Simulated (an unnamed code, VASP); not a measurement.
# One calculation of H3WCl4, two programs

```
CELL_PARAMETERS angstrom
-5.16137 5.16137 1.69507
5.16137 -5.16137 1.69507
5.16137 5.16137 -1.69507
ATOMIC_POSITIONS crystal
H 0.25000 0.75000 0.50000
H 0.75000 0.25000 0.50000
H 0.50000 0.50000 0.00000
W 0.00000 0.00000 0.00000
Cl 0.08087 0.79390 0.87477
Cl 0.79390 0.91913 0.71302
Cl 0.20610 0.08087 0.28698
Cl 0.91913 0.20610 0.12523
```

Alike in both runs: functional PBE; k mesh 5 × 5 × 5; occupations gaussian, width 0.2 eV; no spin polarisation.

The unnamed code relaxed the structure, and its values are those at the end. VASP's run is a single point on that final structure, the one shown.

|  | VASP | unnamed code |
| --- | --- | --- |
| version | VASP 6.6.1 | unnamed code |
| potentials or method | VASP PAW PBE potentials, release 64 (H, W_sv, Cl) | scalar-relativistic, plane waves, PAW |
| plane-wave cutoff (eV) | 520 | 420 |
| valence electrons in the cell | 45 | 45 |

VASP gave:

```
gap on the k mesh at the Fermi level (eV) : none
pressure (GPa)                            : 0.1
rms of the force components (eV/Å)        : 0.018
```

Question: Which values does the unnamed code return?

Answer: gap on the k mesh at the Fermi level (eV): none; pressure (GPa): 0.2; rms of the force components (eV/Å): 0.017.

A gap of «none» marks a metal or a gap that the smearing closes. The functional is the same, so the differences come from potentials, cutoffs and numerics.

The k mesh is coarse, so the values compare programs but aren't converged. Spin-orbit coupling is off throughout.

Time and hardware:

- unnamed code: 37 s of wall time on 1 thread of an Intel Xeon Platinum 8375C (Ice Lake), started by `dft run input.yaml --threads 1 --pin off --max-ram 2560MiB --backend cpu --events-out ev --progress --plain --runs-dir out`.

Each run was timed once on a host shared with other jobs, which can slow it. The unnamed code's time covers its whole relaxation, of 8 steps. The unnamed code was a development build. These times show the scale of the cost.
